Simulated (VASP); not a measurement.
Here is a VASP 6.6.1 calculation.

INCAR

```
SYSTEM = HfS2
PREC = Accurate
ENCUT = 400
EDIFF = 1E-6
ISMEAR = 0
SIGMA = 0.02
LREAL = .FALSE.
LASPH = .TRUE.
NELM = 120
ALGO = Normal
ISIF = 2
LWAVE = .FALSE.
LCHARG = .TRUE.
LDIPOL = .TRUE.
IDIPOL = 3
DIPOL = 0.5 0.5 0.500
GGA = PE
IVDW = 12
LELF = .TRUE.
LVHAR = .TRUE.
LVACPOTAV = .TRUE.
NBANDS = 18
GGA_COMPAT = .FALSE.
NELMDL = -8
```

File KPOINTS:

```
regular mesh
0
G
  9 9 1
  0 0 0
```

File POSCAR:

```
HfS2
1.0
    3.4010000000      0.0000000000      0.0000000000
   -1.7005000000      2.9453523983      0.0000000000
    0.0000000000      0.0000000000     32.0000000000
Hf S
1 2
Direct
    0.0000000000      0.0000000000      0.5000000000
    0.3333333333      0.6666666667      0.5431250000
    0.6666666667      0.3333333333      0.4568750000
```

Potentials or basis: VASP PAW PBE potentials, release 64 (Hf_pv, S).

The run is started by

```sh
$ cat potpaw_PBE.64/Hf_pv/POTCAR potpaw_PBE.64/S/POTCAR > POTCAR
$ mpirun -np 1 vasp_std > vasp.out
```

(1) Estimate the band gap on the k mesh.

(2) What does it give for the largest force?

(3) Estimate the ionisation potential of the upper face.

Results:

(1) 0.90 eV (least direct gap 1.92 eV).

(2) 2.666 eV/Å.

(3) 5.88 eV.

Caveat: spin-orbit coupling is left out, which moves the levels of the heavy elements.

The PBE+D3(BJ) single point behind this (3 atoms in its input) took 1.7 min of wall time on one MPI rank of Intel Xeon 8481C. The host was shared with other jobs.
